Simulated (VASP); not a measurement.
Wanted: the native input for a VASP 6.6.1 run.

* Task: single point
* Functional: LDA
* Potentials or basis: VASP PAW LDA potentials, release 64 (Cs_sv, Rb_sv)
* Cutoff: 520 eV
* k mesh: 10 × 10 × 6
* Occupations: gaussian, width 0.15 eV
* Spin: no spin polarisation
* Dipole correction: no
* Further INCAR settings: ALGO = Fast; EDIFF = 1e-06; NBANDS = 16

The structure of CsRb lies in POSCAR:

```
CsRb
1.0
    3.1289996934     -4.3807472089      0.0000000000
    3.1289996934      4.3807472089      0.0000000000
    0.0000000000      0.0000000000      8.3899400200
Cs Rb
1 1
Direct
    0.0000000000      0.0000000000      0.0000000000
    0.5000000000      0.5000000000      0.5000000000
```

This cell differs from its parent crystal: strain +0.030 along x and y, +0.000 along z.

These files were run (other wordings do the same):

INCAR

```
SYSTEM = CsRb
PREC = Accurate
ENCUT = 520
EDIFF = 1E-6
ISMEAR = 0
SIGMA = 0.15
LREAL = .False.
LASPH = .True.
NELM = 80
ALGO = Fast
ISIF = 2
LWAVE = .False.
LCHARG = .False.
NBANDS = 16
```

KPOINTS

```
regular mesh
0
Gamma
  10 10 6
  0 0 0
```

Potentials or basis: VASP PAW LDA potentials, release 64 (Cs_sv, Rb_sv).

Command:

```console
$ cat potpaw_LDA.64/Cs_sv/POTCAR potpaw_LDA.64/Rb_sv/POTCAR > POTCAR
$ mpirun -np 1 vasp_std > vasp.out
```

It gave:

| Item | Value |
| --- | --- |
| Pressure | -0.5 GPa |
| Band gap on the k mesh | zero (bands 9 and 10 overlap by 1.79 eV) |

Caveat: the cell differs from its parent crystal (strain +0.030 along x and y, +0.000 along z); spin-orbit coupling is left out, which moves the levels of the heavy elements.

Run time: 2.5 min on 1 thread of Intel(R) Xeon(R) 6975P-C (Granite Rapids) (shared host), peak memory 0.58 GiB.
